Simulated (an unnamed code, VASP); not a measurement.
# SiC: VASP beside the unnamed code

```xyz
6
Lattice="3.0610 0.0000 0.0000 0.0000 4.3289 0.0000 0.0000 0.0000 19.0610" Properties=species:S:1:pos:R:3 pbc="T T T"
Si    0.7652    0.3910    8.1968
Si    2.2957    2.7734    9.5305
Si    0.7652    0.3910   10.8642
C     2.2957    3.8606    7.9926
C     0.7652    1.7100    9.5305
C     2.2957    3.8606   11.0684
```

Alike in both runs: task single point; functional PBEsol; k mesh 8 × 6 × 1; occupations fermi-dirac, width 0.02 eV; no spin polarisation.

|  | VASP | unnamed code |
| --- | --- | --- |
| version | VASP 6.6.1 | unnamed code |
| potentials or method | VASP PAW PBE potentials, release 64 (Si, C), cutoff 520 eV | all-electron LAPW, scalar-relativistic |

```csv
,VASP,unnamed code,unnamed code less VASP
gap on the k mesh at the Fermi level (eV),none,none,-
rms of the force components (eV/Å),0.135,0.124,-0.0103
```

VASP's potentials were made for PBE, not for PBEsol. A gap of «none» marks a metal or a gap that the smearing closes. The unnamed code ran all-electron here, and VASP with PAW potentials. The unnamed code's warnings: slab cell height set.

Run times:

|  | VASP | unnamed code |
| --- | --- | --- |
| wall time | not given | 200 s |
| run on | 1 core | 2 threads |
| processor | AMD EPYC 9R45 (Zen 5) | Arm Neoverse V2 |
| launch command | `mpirun -np 1 vasp_std > vasp.out` | `dft run input.yaml --threads 2 --pin off --max-ram 4096MiB --backend cpu --events-out ev --progress --plain --runs-dir out` |

Each run was timed once on a host shared with other jobs, which can slow it. A time includes anything else that the run computed. The unnamed code was a development build.
